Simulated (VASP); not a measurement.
Here is a VASP 6.6.1 calculation.

The input INCAR:

```
PREC = Accurate ; ENCUT = 520
EDIFF = 1E-6 ; ISMEAR = 0
SIGMA = 0.05 ; LREAL = Auto
LASPH = T ; NELM = 100
ALGO = Normal ; ISIF = 2
LWAVE = F ; LCHARG = F
GGA = PE ; NBANDS = 42
NELECT = 56.0
```

File KPOINTS:

```
Automatic mesh
0
Gamma
  6 6 6
```

File POSCAR:

```
B8N7
1.0
   -1.2770455854     -2.2119078376     -4.2240394007
   -1.2770455854     -2.2119078376      4.2240394007
   -2.5540911709      4.4238156750      0.0000000000
B N
8 7
Direct
    0.6667526990      0.6665806343      0.8333333333
    0.6667526990      0.6665806343      0.3333333333
    0.1667526990      0.1665806343      0.8333333333
    0.1667526990      0.1665806343      0.3333333333
    0.0834193657      0.5832473010      0.1666666667
    0.0834193657      0.5832473010      0.6666666667
    0.5834193657      0.0832473010      0.1666666667
    0.5834193657      0.0832473010      0.6666666667
    0.8936392446      0.5188113092      0.2906126384
    0.3540806343      0.9792526990      0.8333333333
    0.3540806343      0.9792526990      0.3333333333
    0.2707473010      0.3959193657      0.1666666667
    0.2707473010      0.3959193657      0.6666666667
    0.7707473010      0.8959193657      0.1666666667
    0.7707473010      0.8959193657      0.6666666667
```

Potentials or basis: VASP PAW PBE potentials, release 64 (B, N).

Command:

```bash
$ cat potpaw_PBE.64/B/POTCAR potpaw_PBE.64/N/POTCAR > POTCAR
$ mpirun -np 1 vasp_std > vasp.out
```

What does it give for the largest force?

16.936 eV/Å.

Forces on the atoms (eV/Å):
```
B   -0.196 -0.039  4.207
B    0.189 -1.211  0.039
B   -0.074  0.006 -0.401
B    0.366  0.321 -0.168
B   -2.977 -8.852 -7.086
B   -0.736 -3.916 -1.866
B    1.014 -0.442 -0.868
B    3.453  1.760 -1.363
N    1.317 15.750  6.084
N   -0.171  0.294  0.879
N   -1.994 -2.379  0.967
N    0.350 -0.890  0.176
N   -0.139  0.477  0.210
N    0.095 -1.081  0.035
N   -0.495  0.203 -0.846
```

Caveat: the cell carries a net charge on a neutralising background, which shifts energy and pressure; the cell differs from its parent crystal (atoms taken out, atom 9 moved -0.125 of the way to it and -0.175 Å across, host rigid).

The PBE single point behind this (15 atoms in its input) took 21 min on one MPI rank of Intel Xeon 8259CL. The machine was shared, so the time is rough.
